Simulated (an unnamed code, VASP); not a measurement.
## Ba in VASP and in the unnamed code

```
Ba
1.0
     0.00000    3.23267    3.26500
     3.23267    0.00000    3.26500
     3.23267    3.23267    0.00000
Ba
1
Direct
  0.00000 0.00000 0.00000
```

Alike in both runs: task single point; functional r2SCAN; k mesh 9 × 9 × 9; occupations fermi-dirac, width 0.05 eV; no spin polarisation.

```csv
,VASP,unnamed code
version,VASP 6.6.1,unnamed code
potentials or method,"VASP PAW PBE potentials, release 64 (Ba_sv), cutoff 520 eV","plane waves, PAW"
valence electrons in the cell,10,10
```

```csv
,VASP,unnamed code,unnamed code less VASP
pressure (GPa),-0.1,-0.2,-0.04
```

VASP's potentials were made for PBE, not for r2SCAN. The functional is the same, so the differences come from potentials, cutoffs and numerics.

Neither program's run includes spin-orbit coupling.

How long it took:

|  | VASP | unnamed code |
| --- | --- | --- |
| wall time | not given | 13 s |
| run on | 1 core | 1 thread |
| processor | Intel Xeon Platinum 8488C (Sapphire Rapids) | Arm Neoverse V1 |
| launch command | `mpirun -np 1 vasp_std > vasp.out` | not recorded |

Each time is that of a single run on a host shared with other jobs, which can slow it. A time includes anything else that the run computed. The unnamed code was a development build.
